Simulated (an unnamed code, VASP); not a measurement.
**Two plane-wave programs on AlCo**

```xyz
2
Lattice="2.8240 0.0000 0.0000 0.0000 2.8240 0.0000 0.0000 0.0000 2.8240" Properties=species:S:1:pos:R:3 pbc="T T T"
Al    0.0000    0.0000    0.0000
Co    1.4120    1.4120    1.4120
```

Alike in both runs: functional r2SCAN; k mesh 20 × 20 × 20; occupations gaussian, width 0.1 eV; collinear spin.

The unnamed code relaxed the structure, and its values are those at the end. VASP's run is a single point on that final structure, the one shown.

|  | VASP | unnamed code |
| --- | --- | --- |
| version | VASP 6.6.1 | unnamed code |
| potentials or method | VASP PAW PBE potentials, release 64 (Al, Co) | scalar-relativistic, plane waves, PAW |
| plane-wave cutoff (eV) | 520 | 500 |
| valence electrons in the cell | 12 | 20 |

```csv
,VASP,unnamed code,unnamed code less VASP
gap on the k mesh at the Fermi level (eV),none,none,-
pressure (GPa),-0.5,0.0,+0.51
net moment per atom (μB),0.00,0.05,+0.047
size of the moment on the site where the two differ most (μB),0.00,0.14,+0.143
```

VASP's potentials were made for PBE, not for r2SCAN. Site moments also hang on the region over which each program counts them. A gap of «none» marks a metal or a gap that the smearing closes. VASP's potentials hold 12 valence electrons a cell and the unnamed code's 20, so a difference there can come from the potentials and not from the codes.

Run times:

|  | unnamed code | VASP |
| --- | --- | --- |
| wall time | 165 s | not given |
| run on | 1 thread | 1 core |
| processor | Arm Neoverse V2 | Intel Xeon 6975P-C (Granite Rapids) |
| launch command | `dft run input.yaml --threads 1 --pin off --max-ram 3072MiB --backend cpu --events-out ev --progress --plain --runs-dir out` | `mpirun -np 1 vasp_std > vasp.out` |

Each run was timed once on a host shared with other jobs, which can slow it. The unnamed code's time covers its whole relaxation, of 4 steps. The unnamed code was a development build. These times show the scale of the cost.
